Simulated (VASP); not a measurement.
Wanted: the native input for a VASP 6.6.1 run.

```yaml
Task: single point
Functional: r2SCAN
Potentials_or_basis: VASP PAW PBE potentials, release 64 (Ag, Cl)
Cutoff: 550 eV
k_mesh: 8 × 8 × 8
Occupations: gaussian, width 0.02 eV
Spin: no spin polarisation
Dipole_correction: no
Further_INCAR_settings: ALGO = Normal; EDIFF = 1e-06; NBANDS = 16
```

The system is AgCl.

```
Ag Cl
1.0
     0.00000    2.77264    2.77264
     2.77264    0.00000    2.77264
     2.77264    2.77264    0.00000
Ag Cl
1 1
Direct
  0.00000 0.00000 0.00000
  0.50000 0.50000 0.50000
```

These files were run (other wordings do the same):

POSCAR

```
AgCl
1.0
    0.0000000000      2.7726392192      2.7726392192
    2.7726392192      0.0000000000      2.7726392192
    2.7726392192      2.7726392192      0.0000000000
Ag Cl
1 1
Direct
    0.0000000000      0.0000000000      0.0000000000
    0.5000000000      0.5000000000      0.5000000000
```

INCAR.step1

```
  PREC = Accurate
  ENCUT = 550
  ISMEAR = 0
  SIGMA = 0.02
  LREAL = False
  LASPH = True
  NELM = 120
  NBANDS = 16
  GGA = PE
  ALGO = Normal
  EDIFF = 1E-5
  LWAVE = True
  LCHARG = False
  GGA_COMPAT = False
```

INCAR.step2

```
  PREC = Accurate
  ENCUT = 550
  EDIFF = 1E-6
  ISMEAR = 0
  SIGMA = 0.02
  LREAL = False
  LASPH = True
  NELM = 120
  ALGO = Normal
  ISIF = 2
  LWAVE = False
  LCHARG = True
  METAGGA = R2SCAN
  LMIXTAU = True
  LELF = True
  LVHAR = True
  NBANDS = 16
  ISTART = 1
  GGA_COMPAT = False
```

KPOINTS

```
Automatic mesh
0
Gamma
  8 8 8
```

Potentials or basis: VASP PAW PBE potentials, release 64 (Ag, Cl).

Launch:

```bash
$ cat potpaw_PBE.64/Ag/POTCAR potpaw_PBE.64/Cl/POTCAR > POTCAR
$ cp INCAR.step1 INCAR
$ mpirun -np 1 vasp_std > vasp.out
$ cp INCAR.step2 INCAR
$ mpirun -np 1 vasp_std > vasp.out
```

Results of the run:

```
Pressure               : -0.1 GPa
Band gap on the k mesh : 1.42 eV (least direct gap 3.70 eV)
```

Caveat: the PAW data sets were made with another functional, which shifts forces and pressure a little.

It took 100 s on 1 thread of Intel Xeon 8481C, with other jobs on the host, peak memory 0.18 GiB.
